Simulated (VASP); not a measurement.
# SnSe2 in VASP: single point with PBE

Aim: the single point of SnSe2 with PBE.

Program: VASP 6.6.1. These are calculated values, not measurements. Logs are shortened: lines on timing, memory, paths and dates and some standing lists are left out, and cuts for length are marked.

## (1) The cell of the first run

The cell holds a slab with vacuum, 3 atoms: a = 3.749 Å, b = 3.749 Å, c = 24.000 Å, α = 90.00°, β = 90.00°, γ = 120.00°.

## (2) Single point, PBE

File INCAR:

```
SYSTEM = SnSe2
  PREC = Accurate
  ENCUT = 400
  EDIFF = 1E-6
  ISMEAR = 0
  SIGMA = 0.04
  LREAL = .False.
  LASPH = .True.
  NELM = 120
  ALGO = Normal
  ISIF = 2
  LWAVE = .False.
  LCHARG = .True.
  LDIPOL = .True.
  IDIPOL = 3
  DIPOL = 0.5 0.5 0.382
  GGA = PE
  LELF = .True.
  LVHAR = .True.
  LVACPOTAV = .True.
  NBANDS = 20
  GGA_COMPAT = .False.
  NELMDL = -8
```

File KPOINTS:

```
regular mesh
0
Gamma
  12 12 1
  0 0 0
```

File POSCAR:

```
SnSe2
1.0
    3.7494113301      0.0000000000      0.0000000000
   -1.8747056650      3.2470854611      0.0000000000
    0.0000000000      0.0000000000     24.0000000000
Se Sn
2 1
Direct
    0.3333333333      0.6666666667      0.3158557895
    0.6666666667      0.3333333333      0.4492362180
    0.0000000000      0.0000000000      0.3823997103
```

Potentials or basis: VASP PAW PBE potentials, release 64 (Se, Sn_d).

The run is started by

```sh
$ cat potpaw_PBE.64/Se/POTCAR potpaw_PBE.64/Sn_d/POTCAR > POTCAR
$ mpirun -np 1 vasp_std > vasp.out
```

OUTCAR:

```text
SYSTEM = SnSe2
   PREC = Accurate
   ENCUT = 400
   EDIFF = 1E-6
   ISMEAR = 0
   LREAL = .False.
   LASPH = .True.
   NELM = 120
   ISIF = 2
   GGA = PE
   NELMDL = -8

 ion  position               nearest neighbor table
   1  0.333  0.667  0.316-   3 2.69   3 2.69   3 2.69
   2  0.667  0.333  0.449-   3 2.69   3 2.69   3 2.69
   3  0.000  0.000  0.382-   1 2.69   1 2.69   1 2.69   2 2.69   2 2.69   2 2.69

  LATTYP: Found a hexagonal cell.
 ALAT       =     3.7494113301
 C/A-ratio  =     6.4010048210

  Lattice vectors:

 A1 = (   3.7494113301,   0.0000000000,   0.0000000000)
 A2 = (  -1.8747056650,   3.2470854611,   0.0000000000)
 A3 = (   0.0000000000,   0.0000000000,  24.0000000000)

Analysis of symmetry for initial positions (statically):
=====================================================================
 Subroutine PRICEL returns:
 Original cell was already a primitive cell.

 Routine SETGRP: Setting up the symmetry group for a
 hexagonal supercell.

 Subroutine GETGRP returns: Found  6 space group operations
 (whereof  6 operations were pure point group operations)
 out of a pool of 24 trial point group operations.

The static configuration has the point symmetry C_3v.

Analysis of symmetry for dynamics (positions and initial velocities):
=====================================================================
 Subroutine PRICEL returns:
 Original cell was already a primitive cell.

 Routine SETGRP: Setting up the symmetry group for a
 hexagonal supercell.

 Subroutine GETGRP returns: Found  6 space group operations
 (whereof  6 operations were pure point group operations)
 out of a pool of 24 trial point group operations.

The dynamic configuration has the point symmetry C_3v.

 Subroutine INISYM returns: Found  6 space group operations
 (whereof  6 operations are pure point group operations),
 and found     1 'primitive' translations

----------------------------------------------------------------------------------------

                                     Primitive cell

  volume of cell :     292.1918

  direct lattice vectors                    reciprocal lattice vectors
     3.749411330  0.000000000  0.000000000     0.266708534  0.153984244  0.000000000
    -1.874705665  3.247085461  0.000000000     0.000000000  0.307968488  0.000000000
     0.000000000  0.000000000 24.000000000     0.000000000  0.000000000  0.041666667

  length of vectors
     3.749411330  3.749411330 24.000000000     0.307968488  0.307968488  0.041666667

  position of ions in fractional coordinates (direct lattice)
     0.333333333  0.666666667  0.315855789
     0.666666667  0.333333333  0.449236218
     0.000000000  0.000000000  0.382399710

  ion indices of the primitive-cell ions
   primitive index   ion index
                 1           1
                 2           2
                 3           3

----------------------------------------------------------------------------------------

 KPOINTS: regular mesh

Automatic generation of k-mesh.
 Grid dimensions read from file:
 generate k-points for:   12   12    1

 Generating k-lattice:

  Cartesian coordinates                     Fractional coordinates (reciprocal lattice)
     0.022225711  0.012832020  0.000000000     0.083333333 -0.000000000  0.000000000
     0.000000000  0.025664041  0.000000000     0.000000000  0.083333333  0.000000000
     0.000000000  0.000000000  0.041666667     0.000000000  0.000000000  1.000000000

  Length of vectors
     0.025664041  0.025664041  0.041666667

  Shift w.r.t. Gamma in fractional coordinates (k-lattice)
     0.000000000  0.000000000  0.000000000

 Subroutine IBZKPT returns following result:
 ===========================================

 Found     19 irreducible k-points:

 Following reciprocal coordinates:
            Coordinates               Weight
  0.000000  0.000000  0.000000      1.000000
  0.083333  0.000000  0.000000      6.000000
  0.166667  0.000000  0.000000      6.000000
  0.250000  0.000000  0.000000      6.000000
  0.333333 -0.000000  0.000000      6.000000
  0.416667  0.000000  0.000000      6.000000
[... 11 lines left out ...]
  0.333333  0.250000  0.000000     12.000000
  0.333333  0.333333  0.000000      2.000000
   k-points           NKPTS =     19   k-points in BZ     NKDIM =     19   number of bands    NBANDS=     20
   number of dos      NEDOS =    301   number of ions     NIONS =      3
   total plane-waves  NPLWV =  92160
   dimension x,y,z NGX =    24 NGY =   24 NGZ =  160
   dimension x,y,z NGXF=    48 NGYF=   48 NGZF=  320
   ions per type =               2   1
   NGX,Y,Z   is equivalent  to a cutoff of  10.64, 10.64, 11.08 a.u.
   NGXF,Y,Z  is equivalent  to a cutoff of  21.28, 21.28, 22.17 a.u.
 SYSTEM =  SnSe2
   PREC   = accura    normal or accurate (medium, high low for compatibility)
   ISTART =      0    job   : 0-new  1-cont  2-samecut
   ICHARG =      2    charge: 1-file 2-atom 10-const
   ISPIN  =      1    spin polarized calculation?
   LNONCOLLINEAR =      F non collinear calculations
   LSORBIT =      F    spin-orbit coupling
   LASPH  =      T    aspherical Exc in radial PAW
   ENCUT  =  400.0 eV  29.40 Ry    5.42 a.u.   6.11  6.11 39.14*2*pi/ulx,y,z
   NELM   =    120;   NELMIN=  2; NELMDL= -8     # of ELM steps
   EDIFF  = 0.1E-05   stopping-criterion for ELM
   LREAL  =      F    real-space projection
[... 7 lines left out ...]
   TEBEG  =    0.0;   TEEND  =   0.0 temperature during run
   PSTRESS=    0.0 pullay stress
   NELECT =      26.0000    total number of electrons
   NUPDOWN=      -1.0000    fix difference up-down
   EMIN   =  10.00;   EMAX   =-10.00  energy-range for DOS
   EFERMI =   0.00;   METHOD = LEGACY
   ISMEAR =     0;   SIGMA  =   0.04  broadening in eV -4-tet -1-fermi 0-gaus
   EFERMI_NEDOS =   21; number of points for ismear=-14 and -15
   IALGO  =     38    algorithm
   IMIX   =      4    mixing-type and parameters
     AMIX     =   0.40;   BMIX     =  1.00
     AMIX_MAG =   1.60;   BMIX_MAG =  1.00
  volume/ion in A,a.u.               =      97.40       657.27
  Fermi-wavevector in a.u.,A,eV,Ry     =   0.730875  1.381154  7.267942  0.534179
  Thomas-Fermi vector in A             =   1.822953
   LORBIT       =      0    0 simple, 1 ext, 2 COOP (PROOUT), +10 PAW based schemes
   GGA     = PE    functional components
   LHFCALC =     F    Hartree Fock is set to
   AEXX    =    0.0000 exact exchange contribution
   IVDW    =     0    specifies the selected vdW correction
   LEPSILON=     F    determine dielectric tensor
   LRPA    =     F    only Hartree local field effects (RPA)
 non-spin polarized calculation
 Gauss-broadening in eV      SIGMA  =   0.04
  energy-cutoff  :      400.00
  volume of cell :      292.19
 maximum number of plane-waves:      5364
   NGX = 13   NGY = 13   NGZ = 79

 dipolmoment           0.000000      0.000000     -0.000000 electrons x Angstroem

 number of electron      26.0000015 magnetization

 dipolmoment           0.000000      0.000000      0.001026 electrons x Angstroem

 Free energy of the ion-electron system (eV)
  ---------------------------------------------------
  ext. energy  EPLUGINS =         0.00000000
  ---------------------------------------------------
  free energy    TOTEN  =       -11.78966107 eV

  energy without entropy =      -11.78966107  energy(sigma->0) =      -11.78966107

 E-fermi :  -2.9079     XC(G=0):  -2.9248

 val. band max:       -3.1791736618   @ k =   0.0833   0.0000   0.0000
 cond. band min:      -2.4300660662   @ k =   0.5000   0.0000   0.0000
 fundamental gap:      0.7491075956
 Fermi energy:        -2.9078564318

 k-point     1 :       0.0000    0.0000    0.0000
  band No.  band energies     occupation
      1     -24.4455      2.00000
      2     -24.4455      2.00000
      3     -24.3955      2.00000
      4     -24.3842      2.00000
      5     -24.3842      2.00000
      6     -17.0451      2.00000
[... 12 lines left out ...]
     19       2.2837      0.00000
     20       2.8586      0.00000

 k-point     2 :       0.0833    0.0000    0.0000
  band No.  band energies     occupation
      1     -24.4485      2.00000
      2     -24.4421      2.00000
      3     -24.3933      2.00000
      4     -24.3867      2.00000
      5     -24.3842      2.00000
      6     -16.9731      2.00000
[... 12 lines left out ...]
     19       2.4576      0.00000
     20       2.9908      0.00000

 k-point     3 :       0.1667    0.0000    0.0000
  band No.  band energies     occupation
      1     -24.4575      2.00000
      2     -24.4334      2.00000
      3     -24.3939      2.00000
      4     -24.3858      2.00000
      5     -24.3837      2.00000
      6     -16.7619      2.00000
[... 12 lines left out ...]
     19       2.8732      0.00000
     20       3.3348      0.00000

 k-point     4 :       0.2500    0.0000    0.0000
  band No.  band energies     occupation
      1     -24.4716      2.00000
      2     -24.4236      2.00000
      3     -24.4017      2.00000
      4     -24.3810      2.00000
      5     -24.3759      2.00000
      6     -16.4284      2.00000
[... 12 lines left out ...]
     19       3.4201      0.00000
     20       3.5596      0.00000

 k-point     5 :       0.3333   -0.0000    0.0000
  band No.  band energies     occupation
      1     -24.4868      2.00000
      2     -24.4170      2.00000
      3     -24.4086      2.00000
      4     -24.3748      2.00000
      5     -24.3658      2.00000
      6     -16.0120      2.00000
[... 12 lines left out ...]
     19       3.6239      0.00000
     20       4.0640      0.00000

 k-point     6 :       0.4167    0.0000    0.0000
  band No.  band energies     occupation
      1     -24.4983      2.00000
      2     -24.4146      2.00000
      3     -24.4133      2.00000
      4     -24.3680      2.00000
      5     -24.3582      2.00000
      6     -15.5964      2.00000
[... 12 lines left out ...]
     19       4.3551      0.00000
     20       4.8429      0.00000

 k-point     7 :       0.5000    0.0000    0.0000
  band No.  band energies     occupation
      1     -24.5026      2.00000
      2     -24.4149      2.00000
      3     -24.4141      2.00000
      4     -24.3651      2.00000
      5     -24.3555      2.00000
      6     -15.3794      2.00000
[... 12 lines left out ...]
     19       5.2779      0.00000
     20       5.3689      0.00000
[... 162 lines left out ...]
 k-point    15 :       0.3333    0.1667    0.0000
  band No.  band energies     occupation
      1     -24.4857      2.00000
      2     -24.4281      2.00000
      3     -24.4056      2.00000
      4     -24.3762      2.00000
      5     -24.3570      2.00000
      6     -15.4512      2.00000
[... 12 lines left out ...]
     19       4.6637      0.00000
     20       5.1112      0.00000

 k-point    16 :       0.4167    0.1667    0.0000
  band No.  band energies     occupation
      1     -24.4881      2.00000
      2     -24.4285      2.00000
      3     -24.4065      2.00000
      4     -24.3726      2.00000
      5     -24.3567      2.00000
      6     -15.2440      2.00000
[... 12 lines left out ...]
     19       5.5168      0.00000
     20       5.5887      0.00000

 k-point    17 :       0.2500    0.2500    0.0000
  band No.  band energies     occupation
      1     -24.4776      2.00000
      2     -24.4354      2.00000
      3     -24.4003      2.00000
      4     -24.3825      2.00000
      5     -24.3572      2.00000
      6     -15.4714      2.00000
[... 12 lines left out ...]
     19       4.3482      0.00000
     20       4.7251      0.00000

 k-point    18 :       0.3333    0.2500    0.0000
  band No.  band energies     occupation
      1     -24.4744      2.00000
      2     -24.4423      2.00000
      3     -24.3979      2.00000
      4     -24.3808      2.00000
      5     -24.3576      2.00000
      6     -15.1650      2.00000
[... 12 lines left out ...]
     19       5.3043      0.00000
     20       5.4082      0.00000

 k-point    19 :       0.3333    0.3333    0.0000
  band No.  band energies     occupation
      1     -24.4592      2.00000
      2     -24.4584      2.00000
      3     -24.3885      2.00000
      4     -24.3884      2.00000
      5     -24.3585      2.00000
      6     -14.9756      2.00000
[... 12 lines left out ...]
     19       5.6157      0.00000
     20       5.6340      0.00000

------------------------ aborting loop because EDIFF is reached ----------------------------------------

  FORCE on cell =-STRESS in cart. coord.  units (eV):
  Direction    XX          YY          ZZ          XY          YZ          ZX
  --------------------------------------------------------------------------------------
  -------------------------------------------------------------------------------------
  Total        2.4323736      2.4323736      1.0916526      0.0000000      0.0000000      0.0000000
  in kB       13.3374505     13.3374505      5.9858662      0.0000000      0.0000000      0.0000000
  external PRESSURE =      10.8869224 kB  Pullay stress =       0.0000000 kB

 VOLUME and BASIS-vectors are now :
 -----------------------------------------------------------------------------
  energy-cutoff  :      400.00
  volume of cell :      292.19
      direct lattice vectors                 reciprocal lattice vectors
     3.749411330  0.000000000  0.000000000     0.266708534  0.153984244  0.000000000
    -1.874705665  3.247085461  0.000000000     0.000000000  0.307968488  0.000000000
     0.000000000  0.000000000 24.000000000     0.000000000  0.000000000  0.041666667

 POSITION                                       TOTAL-FORCE (eV/Angst)
 -----------------------------------------------------------------------------------
     -0.00000      2.16472      7.58054         0.000000     -0.000000     -0.382838
      1.87471      1.08236     10.78167        -0.000000      0.000000      0.318695
      0.00000      0.00000      9.17759         0.000000      0.000000      0.064143
 -----------------------------------------------------------------------------------
    total drift:                               -0.000000      0.000000      0.001257

  FREE ENERGIE OF THE ION-ELECTRON SYSTEM (eV)
  ---------------------------------------------------
  free  energy   TOTEN  =       -11.7896610677 eV

  energy  without entropy=      -11.7896610677  energy(sigma->0) =      -11.78966107

 vacuum level on the upper side and lower side of the slab         2.648         2.633
```

It took 93 s on 1 thread of Intel Xeon 8481C, shared host; peak memory 0.32 GiB.

What came out:

- Free energy: -11.7897 eV
- Largest force: 0.383 eV/Å
- Band gap on the k mesh: 0.75 eV (least direct gap 1.16 eV)

Forces in eV/Å, atoms in the order of the input:
```
Se   0.000  0.000 -0.383
Se   0.000  0.000  0.319
Sn   0.000  0.000  0.064
```

Caveat: semilocal functionals underestimate gaps, and a narrow one can read as zero; spin-orbit coupling is left out, which moves the levels of the heavy elements.
